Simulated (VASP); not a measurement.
# Cu12C in VASP: a series of runs

The runs below take Cu12C through single point, with LDA.

Everything below comes from runs of VASP 6.6.1. Logs are shortened: lines on timing, memory, paths and dates and some standing lists are left out, and cuts for length are marked.

## 1. The cell of the first run

The cell holds a slab with vacuum, 13 atoms: a = 4.976 Å, b = 4.976 Å, c = 19.502 Å, α = 90.00°, β = 90.00°, γ = 120.00°.

## 2. Single point, LDA

Input file INCAR:

```
ALGO = Normal
DIPOL = 0.5 0.5 0.322
EDIFF = 1E-7
ENCUT = 520
IDIPOL = 3
ISIF = 2
ISMEAR = 0
LASPH = T
LCHARG = F
LDIPOL = T
LREAL = F
LWAVE = F
NBANDS = 80
NELM = 100
PREC = Accurate
SIGMA = 0.1
```

Input file KPOINTS:

```
k-points
0
Gamma
  6 6 1
```

Input file POSCAR:

```
Cu12C
1.0
    4.9761055516      0.0000000000      0.0000000000
   -2.4880527758      4.3094338196      0.0000000000
    0.0000000000      0.0000000000     19.5024151607
Cu C
12 1
Direct
    0.3333333333      0.1666666667      0.2051028022
    0.3333333333      0.6666666667      0.2051028022
    0.8333333333      0.1666666667      0.2051028022
    0.8333333333      0.6666666667      0.2051028022
    0.1666666667      0.3333333333      0.3077257135
    0.1666666667      0.8333333333      0.3077257135
    0.6666666667      0.3333333333      0.3077257135
    0.6666666667      0.8333333333      0.3077257135
    0.0000000000      0.0000000000      0.4103294435
    0.0000000000      0.5000000000      0.4103294435
    0.5000000000      0.0000000000      0.4103294435
    0.5000000000      0.5000000000      0.4103294435
    0.0000000000      0.0000000000      0.4969853775
```

Potentials or basis: VASP PAW LDA potentials, release 64 (Cu, C).

Command:

```
$ cat potpaw_LDA.64/Cu/POTCAR potpaw_LDA.64/C/POTCAR > POTCAR
$ mpirun -np 1 vasp_std > vasp.out
```

OUTCAR:

```text
EDIFF = 1E-7
   ENCUT = 520
   ISIF = 2
   ISMEAR = 0
   LASPH = T
   LREAL = F
   NELM = 100
   PREC = Accurate

 ion  position               nearest neighbor table
   1  0.333  0.167  0.205-   5 2.46   7 2.46   6 2.46   3 2.49   3 2.49   2 2.49   2 2.49   4 2.49
                             4 2.49
   2  0.333  0.667  0.205-   6 2.46   8 2.46   5 2.46   4 2.49   4 2.49   3 2.49   1 2.49   1 2.49
                             3 2.49
   3  0.833  0.167  0.205-   7 2.46   5 2.46   8 2.46   1 2.49   1 2.49   2 2.49   4 2.49   4 2.49
                             2 2.49
   4  0.833  0.667  0.205-   8 2.46   6 2.46   7 2.46   2 2.49   2 2.49   1 2.49   3 2.49   3 2.49
                             1 2.49
   5  0.167  0.333  0.308-  12 2.46   9 2.46  10 2.46   1 2.46   3 2.46   2 2.46   7 2.49   7 2.49
                             6 2.49   6 2.49   8 2.49   8 2.49
   6  0.167  0.833  0.308-  11 2.46  10 2.46   9 2.46   2 2.46   4 2.46   1 2.46   8 2.49   8 2.49
                             7 2.49   5 2.49   5 2.49   7 2.49
   7  0.667  0.333  0.308-  10 2.46  11 2.46  12 2.46   3 2.46   1 2.46   4 2.46   5 2.49   5 2.49
                             6 2.49   8 2.49   8 2.49   6 2.49
   8  0.667  0.833  0.308-   9 2.46  12 2.46  11 2.46   4 2.46   2 2.46   3 2.46   6 2.49   6 2.49
                             5 2.49   7 2.49   7 2.49   5 2.49
   9  0.000  0.000  0.410-  13 1.69   8 2.46   5 2.46   6 2.46  11 2.49  11 2.49  10 2.49  10 2.49
                            12 2.49  12 2.49
  10  0.000  0.500  0.410-   7 2.46   6 2.46   5 2.46  12 2.49  12 2.49   9 2.49   9 2.49  11 2.49
                            11 2.49
  11  0.500  0.000  0.410-   6 2.46   7 2.46   8 2.46   9 2.49   9 2.49  12 2.49  12 2.49  10 2.49
                            10 2.49
  12  0.500  0.500  0.410-   5 2.46   8 2.46   7 2.46  10 2.49  10 2.49  11 2.49  11 2.49   9 2.49
                             9 2.49
  13  0.000  0.000  0.497-   9 1.69

  LATTYP: Found a hexagonal cell.
 ALAT       =     4.9761055516
 C/A-ratio  =     3.9192125164

  Lattice vectors:

 A1 = (   4.9761055516,   0.0000000000,   0.0000000000)
 A2 = (  -2.4880527758,   4.3094338196,   0.0000000000)
 A3 = (   0.0000000000,   0.0000000000,  19.5024151607)

Analysis of symmetry for initial positions (statically):
=====================================================================
 Subroutine PRICEL returns:
 Original cell was already a primitive cell.

 Routine SETGRP: Setting up the symmetry group for a
 hexagonal supercell.

 Subroutine GETGRP returns: Found  6 space group operations
 (whereof  6 operations were pure point group operations)
 out of a pool of 24 trial point group operations.

The static configuration has the point symmetry C_3v.

Analysis of symmetry for dynamics (positions and initial velocities):
=====================================================================
 Subroutine PRICEL returns:
 Original cell was already a primitive cell.

 Routine SETGRP: Setting up the symmetry group for a
 hexagonal supercell.

 Subroutine GETGRP returns: Found  6 space group operations
 (whereof  6 operations were pure point group operations)
 out of a pool of 24 trial point group operations.

The dynamic configuration has the point symmetry C_3v.

 Subroutine INISYM returns: Found  6 space group operations
 (whereof  6 operations are pure point group operations),
 and found     1 'primitive' translations

----------------------------------------------------------------------------------------

                                     Primitive cell

  volume of cell :     418.2136

  direct lattice vectors                    reciprocal lattice vectors
     4.976105552  0.000000000  0.000000000     0.200960367  0.116024522  0.000000000
    -2.488052776  4.309433820  0.000000000     0.000000000  0.232049044  0.000000000
     0.000000000  0.000000000 19.502415161     0.000000000  0.000000000  0.051275701

  length of vectors
     4.976105552  4.976105552 19.502415161     0.232049044  0.232049044  0.051275701

  position of ions in fractional coordinates (direct lattice)
     0.333333333  0.166666667  0.205102802
     0.333333333  0.666666667  0.205102802
     0.833333333  0.166666667  0.205102802
     0.833333333  0.666666667  0.205102802
     0.166666667  0.333333333  0.307725713
     0.166666667  0.833333333  0.307725713
     0.666666667  0.333333333  0.307725713
     0.666666667  0.833333333  0.307725713
[... 43 lines left out ...]
 Subroutine IBZKPT returns following result:
 ===========================================

 Found      7 irreducible k-points:

 Following reciprocal coordinates:
            Coordinates               Weight
  0.000000  0.000000  0.000000      1.000000
  0.166667 -0.000000  0.000000      6.000000
  0.333333  0.000000  0.000000      6.000000
  0.500000 -0.000000  0.000000      3.000000
  0.166667  0.166667  0.000000      6.000000
  0.333333  0.166667  0.000000     12.000000
  0.333333  0.333333  0.000000      2.000000
   k-points           NKPTS =      7   k-points in BZ     NKDIM =      7   number of bands    NBANDS=     80
   number of dos      NEDOS =    301   number of ions     NIONS =     13
   total plane-waves  NPLWV = 240000
   dimension x,y,z NGX =    40 NGY =   40 NGZ =  150
   dimension x,y,z NGXF=    80 NGYF=   80 NGZF=  300
   ions per type =              12   1
   NGX,Y,Z   is equivalent  to a cutoff of  13.36, 13.36, 12.79 a.u.
   NGXF,Y,Z  is equivalent  to a cutoff of  26.73, 26.73, 25.57 a.u.
 SYSTEM =  unknown system
   PREC   = accura    normal or accurate (medium, high low for compatibility)
   ISTART =      0    job   : 0-new  1-cont  2-samecut
   ICHARG =      2    charge: 1-file 2-atom 10-const
   ISPIN  =      1    spin polarized calculation?
   LNONCOLLINEAR =      F non collinear calculations
   LSORBIT =      F    spin-orbit coupling
   LASPH  =      T    aspherical Exc in radial PAW
   ENCUT  =  520.0 eV  38.22 Ry    6.18 a.u.   9.25  9.25 36.26*2*pi/ulx,y,z
   NELM   =    100;   NELMIN=  2; NELMDL= -5     # of ELM steps
   EDIFF  = 0.1E-06   stopping-criterion for ELM
   LREAL  =      F    real-space projection
   EDIFFG = 0.1E-05   stopping-criterion for IOM
   NSW    =      0    number of steps for IOM
   IBRION =     -1    ionic relax: 0-MD 1-quasi-New 2-CG
   NFREE  =      0    steps in history (QN), initial steepest desc. (CG)
   ISIF   =      2    stress and relaxation
   ISYM   =      2    0-nonsym 1-usesym 2-fastsym
   POTIM  = 0.5000    time-step for ionic-motion
   TEBEG  =    0.0;   TEEND  =   0.0 temperature during run
   PSTRESS=    0.0 pullay stress
   NELECT =     136.0000    total number of electrons
   NUPDOWN=      -1.0000    fix difference up-down
   EMIN   =  10.00;   EMAX   =-10.00  energy-range for DOS
   EFERMI =   0.00;   METHOD = LEGACY
   ISMEAR =     0;   SIGMA  =   0.10  broadening in eV -4-tet -1-fermi 0-gaus
   EFERMI_NEDOS =   21; number of points for ismear=-14 and -15
   IALGO  =     38    algorithm
   IMIX   =      4    mixing-type and parameters
     AMIX     =   0.40;   BMIX     =  1.00
     AMIX_MAG =   1.60;   BMIX_MAG =  1.00
  volume/ion in A,a.u.               =      32.17       217.10
  Fermi-wavevector in a.u.,A,eV,Ry     =   1.125784  2.127423 17.243882  1.267390
  Thomas-Fermi vector in A             =   2.262463
   LORBIT       =      0    0 simple, 1 ext, 2 COOP (PROOUT), +10 PAW based schemes
   GGA     = CA    functional components
   LHFCALC =     F    Hartree Fock is set to
   AEXX    =    0.0000 exact exchange contribution
   IVDW    =     0    specifies the selected vdW correction
   LEPSILON=     F    determine dielectric tensor
   LRPA    =     F    only Hartree local field effects (RPA)
 non-spin polarized calculation
 Gauss-broadening in eV      SIGMA  =   0.10
  energy-cutoff  :      520.00
  volume of cell :      418.21
 maximum number of plane-waves:     11293
 NGX is ok and might be reduce to    40

 dipolmoment           0.000000      0.000000     -0.379351 electrons x Angstroem

 number of electron     135.9999977 magnetization

 dipolmoment           0.000000      0.000000      0.125527 electrons x Angstroem

 Free energy of the ion-electron system (eV)
  ---------------------------------------------------
  ext. energy  EPLUGINS =         0.00000000
  ---------------------------------------------------
  free energy    TOTEN  =       -56.66191694 eV

  energy without entropy =      -56.64717277  energy(sigma->0) =      -56.65454486

 E-fermi :  -0.9530     XC(G=0):  -5.5080

 val. band max:       -1.0117879452   @ k =   0.5000  -0.0000   0.0000
 cond. band min:      -0.9228566309   @ k =   0.0000   0.0000   0.0000
 fundamental gap:      0.0889313143
 Fermi energy:        -0.9529664005

 k-point     1 :       0.0000    0.0000    0.0000
  band No.  band energies     occupation
      1     -11.2388      2.00000
      2      -9.9892      2.00000
      3      -7.9461      2.00000
      4      -6.7929      2.00000
      5      -6.4434      2.00000
      6      -6.4434      2.00000
[... 570 lines left out ...]
     79       4.3160      0.00000
     80       4.6661      0.00000

------------------------ aborting loop because EDIFF is reached ----------------------------------------

 vacuum level on the upper side and lower side of the slab       (xc-potential included)         0.499        -0.526

  FORCE on cell =-STRESS in cart. coord.  units (eV):
  Direction    XX          YY          ZZ          XY          YZ          ZX
  --------------------------------------------------------------------------------------
  -------------------------------------------------------------------------------------
  Total       -4.4778420     -4.4778420      1.1505720      0.0000000      0.0000000      0.0000000
  in kB      -17.1546218    -17.1546218      4.4078437      0.0000000      0.0000000      0.0000000
  external PRESSURE =      -9.9671333 kB  Pullay stress =       0.0000000 kB

 VOLUME and BASIS-vectors are now :
 -----------------------------------------------------------------------------
  energy-cutoff  :      520.00
  volume of cell :      418.21
      direct lattice vectors                 reciprocal lattice vectors
     4.976105552  0.000000000  0.000000000     0.200960367  0.116024522  0.000000000
    -2.488052776  4.309433820  0.000000000     0.000000000  0.232049044  0.000000000
     0.000000000  0.000000000 19.502415161     0.000000000  0.000000000  0.051275701

 POSITION                                       TOTAL-FORCE (eV/Angst)
 -----------------------------------------------------------------------------------
      1.24403      0.71824      4.00000        -0.020828     -0.012025     -0.029065
     -0.00000      2.87296      4.00000        -0.000000     -0.000000     -0.022194
      3.73208      0.71824      4.00000         0.020828     -0.012025     -0.029065
      2.48805      2.87296      4.00000        -0.000000      0.024050     -0.029065
      0.00000      1.43648      6.00139        -0.000000      0.039447     -0.082639
     -1.24403      3.59119      6.00139         0.034162     -0.019724     -0.082639
      2.48805      1.43648      6.00139        -0.000000     -0.000000     -0.027144
      1.24403      3.59119      6.00139        -0.034162     -0.019724     -0.082639
      0.00000      0.00000      8.00242        -0.000000     -0.000000     -0.815820
     -1.24403      2.15472      8.00242         0.042357      0.024455      0.350848
      2.48805      0.00000      8.00242        -0.000000     -0.048910      0.350848
      1.24403      2.15472      8.00242        -0.042357      0.024455      0.350848
      0.00000      0.00000      9.69242        -0.000000     -0.000000      0.147727
 -----------------------------------------------------------------------------------
    total drift:                               -0.000000     -0.000001      0.001866

  FREE ENERGIE OF THE ION-ELECTRON SYSTEM (eV)
  ---------------------------------------------------
  free  energy   TOTEN  =       -56.6619169434 eV

  energy  without entropy=      -56.6471727707  energy(sigma->0) =      -56.65454486

 vacuum level on the upper side and lower side of the slab         5.190         4.134
```

Wall time 19 min (1 thread of Intel Xeon Platinum 8488C (Sapphire Rapids), shared host); peak memory 0.48 GiB.

What came out:

```
Free energy            : -56.6619 eV
Largest force          : 0.816 eV/Å
Band gap on the k mesh : zero (bands 68 and 69 overlap by 0.15 eV)
```

Forces on the atoms (eV/Å):
```
Cu  -0.021 -0.012 -0.029
Cu   0.000  0.000 -0.022
Cu   0.021 -0.012 -0.029
Cu   0.000  0.024 -0.029
Cu   0.000  0.039 -0.083
Cu   0.034 -0.020 -0.083
Cu   0.000  0.000 -0.027
Cu  -0.034 -0.020 -0.083
Cu   0.000  0.000 -0.816
Cu   0.042  0.024  0.351
Cu   0.000 -0.049  0.351
Cu  -0.042  0.024  0.351
C    0.000  0.000  0.148
```

## 3. Single point, LDA

Input file INCAR:

```
  PREC = Accurate
  ENCUT = 520
  EDIFF = 1E-7
  ISMEAR = 0
  SIGMA = 0.1
  LREAL = F
  LASPH = T
  NELM = 80
  ALGO = Normal
  ISIF = 2
  LWAVE = F
  LCHARG = F
  LDIPOL = T
  IDIPOL = 3
  DIPOL = 0.5 0.5 0.320
  GGA = CA
  NBANDS = 80
```

Input file KPOINTS:

```
regular mesh
0
Gamma
  6 6 1
```

POSCAR: that of step 2 with these lines changed.

```diff
@@ -20,2 +20,2 @@
     0.5000000000      0.5000000000      0.4103294435
-    0.0000000000      0.0000000000      0.4969853775
+    0.1666666667      0.3333333333      0.4666771255
```

Potentials or basis: VASP PAW LDA potentials, release 64 (Cu, C).

Command:

```
$ cat potpaw_LDA.64/Cu/POTCAR potpaw_LDA.64/C/POTCAR > POTCAR
$ mpirun -np 1 vasp_std > vasp.out
```

It took 14 min on 1 thread of Intel Xeon Platinum 8488C (Sapphire Rapids), shared host; peak memory 0.5 GiB.

It converged, with:

```yaml
Free_energy: -58.8222 eV
Largest_force: 0.914 eV/Å
Band_gap_on_the_k_mesh: zero (bands 68 and 69 overlap by 0.17 eV)
```

Forces in eV/Å, atoms in the order of the input:
```
Cu   0.038 -0.022 -0.117
Cu   0.000  0.044 -0.117
Cu  -0.038 -0.022 -0.117
Cu   0.000  0.000 -0.135
Cu   0.000  0.000 -0.386
Cu  -0.061 -0.035 -0.017
Cu   0.000  0.071 -0.017
Cu   0.061 -0.035 -0.017
Cu   0.000 -0.896  0.179
Cu  -0.776  0.448  0.179
Cu   0.000  0.000  0.225
Cu   0.776  0.448  0.179
C    0.000  0.000  0.162
```

Levels at points of the mesh, in eV from the Fermi level:
| k point | band 66 | band 67 | band 68 | band 69 | band 70 | band 71 |
| --- | --- | --- | --- | --- | --- | --- |
| (0.00, 0.00, 0.00) | -0.64 | -0.64 | 0.23 | 0.23 | 0.39 | 1.25 |
| (0.50, 0.00, 0.00) | -0.73 | -0.72 | -0.20 | 0.23 | 0.60 | 0.80 |

## 4. Single point, LDA

Input file INCAR:

```
SYSTEM = Cu12C
PREC = Accurate ; ENCUT = 520
EDIFF = 1E-6 ; ISMEAR = 0
SIGMA = 0.1 ; LREAL = .False.
LASPH = .True. ; NELM = 60
ALGO = Normal ; ISIF = 2
LWAVE = .False. ; LCHARG = .False.
LDIPOL = .True. ; IDIPOL = 3
DIPOL = 0.5 0.5 0.320 ; GGA = CA
NBANDS = 80
```

Input file KPOINTS:

```
regular mesh
0
Gamma
  6 6 1
  0 0 0
```

POSCAR: that of step 3 with these lines changed.

```diff
@@ -20,2 +20,2 @@
     0.5000000000      0.5000000000      0.4103294435
-    0.1666666667      0.3333333333      0.4666771255
+    0.3333333333      0.1666666667      0.4668203255
```

Command:

```
$ cat potpaw_LDA.64/Cu/POTCAR potpaw_LDA.64/C/POTCAR > POTCAR
$ mpirun -np 1 vasp_std > vasp.out
```

It took 14 min on 1 thread of Intel Xeon Platinum 8488C (Sapphire Rapids), shared host; peak memory 0.48 GiB.

It converged, with:

| Quantity | Value |
| --- | --- |
| Free energy | -58.9085 eV |
| Largest force | 0.795 eV/Å |
| Band gap on the k mesh | zero (bands 68 and 69 overlap by 0.28 eV) |

Forces in eV/Å, atoms in the order of the input:
```
Cu   0.000  0.000 -0.231
Cu   0.063  0.036 -0.073
Cu   0.000 -0.073 -0.073
Cu  -0.063  0.036 -0.073
Cu  -0.052  0.030 -0.120
Cu   0.000 -0.060 -0.120
Cu   0.052  0.030 -0.120
Cu   0.000  0.000 -0.008
Cu  -0.678 -0.392  0.134
Cu   0.000  0.000  0.238
Cu   0.678 -0.392  0.134
Cu   0.000  0.783  0.134
C    0.000  0.000  0.175
```

Levels at points of the mesh, in eV from the Fermi level:
```
           k point  band 64  band 65  band 66  band 67  band 68  band 69  band 70  band 71  band 72  band 73
(0.00, 0.00, 0.00)    -1.23    -0.91    -0.79    -0.79     0.36     0.36     0.41     1.26     1.30     1.30
(0.50, 0.00, 0.00)    -1.76    -1.46    -0.73    -0.70    -0.20     0.17     0.62     0.81     1.82     2.05
```

## 5. Overview

| cell | gap on the mesh (eV) | largest force (eV/Å) |
| --- | --- | --- |
| as given, atomic positions A | none | 0.82 |
| as given, atomic positions B | none | 0.91 |
| as given, atomic positions C | none | 0.79 |

Alike in all rows: task single point; level LDA; potentials or basis VASP PAW LDA potentials, release 64 (Cu, C); no spin polarisation; k mesh 6 × 6 × 1; cutoff (eV) 520; smearing gaussian 0.1 eV.

Total energies depend on the potentials used, so only differences within one code and one set of settings carry meaning.

The gap in the log of VASP goes by the Fermi energy; the results here count the filled bands.